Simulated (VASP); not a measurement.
Wanted: the native input for a VASP 6.6.1 run.

| Property | Result |
| --- | --- |
| Task | single point |
| Functional | PBE |
| Potentials or basis | VASP PAW PBE potentials, release 64 (Ba_sv, Y_sv) |
| Cutoff | 520 eV |
| k mesh | 12 × 12 × 14 |
| Occupations | gaussian, width 0.1 eV |
| Spin | no spin polarisation |
| Dipole correction | no |
| Further INCAR settings | ALGO = Fast; EDIFF = 1e-07; NBANDS = 23 |

The structure of BaY2 lies in POSCAR:

```
BaY2
1.0
    6.1149075063      0.0000000000      0.0000000000
   -3.0574537532      5.2956652423      0.0000000000
    0.0000000000      0.0000000000      3.5804541820
Ba Y
1 2
Direct
    0.0000000000      0.0000000000      0.0000000000
    0.6666666667      0.3333333333      0.6987966175
    0.3333333333      0.6666666667      0.3012033825
```

One way to write it, as run:

INCAR

```
SYSTEM = BaY2
PREC = Accurate
ENCUT = 520
EDIFF = 1E-7
ISMEAR = 0
SIGMA = 0.1
LREAL = .FALSE.
LASPH = .TRUE.
NELM = 100
ALGO = Fast
ISIF = 2
LWAVE = .FALSE.
LCHARG = .FALSE.
GGA = PE
NBANDS = 23
```

KPOINTS

```
Automatic mesh
0
G
  12 12 14
  0 0 0
```

Potentials or basis: VASP PAW PBE potentials, release 64 (Ba_sv, Y_sv).

The run is started by

```console
$ cat potpaw_PBE.64/Ba_sv/POTCAR potpaw_PBE.64/Y_sv/POTCAR > POTCAR
$ mpirun -np 1 vasp_std > vasp.out
```

It gave:

```json
{
  "Pressure": "0.1 GPa",
  "Band gap on the k mesh": "zero (bands 16 and 17 overlap by 0.42 eV)"
}
```

Caveat: spin-orbit coupling is left out, which moves the levels of the heavy elements.

Wall time 32 min on 1 thread of AMD EPYC 9R45 (Zen 5) (shared host), peak memory 0.71 GiB.
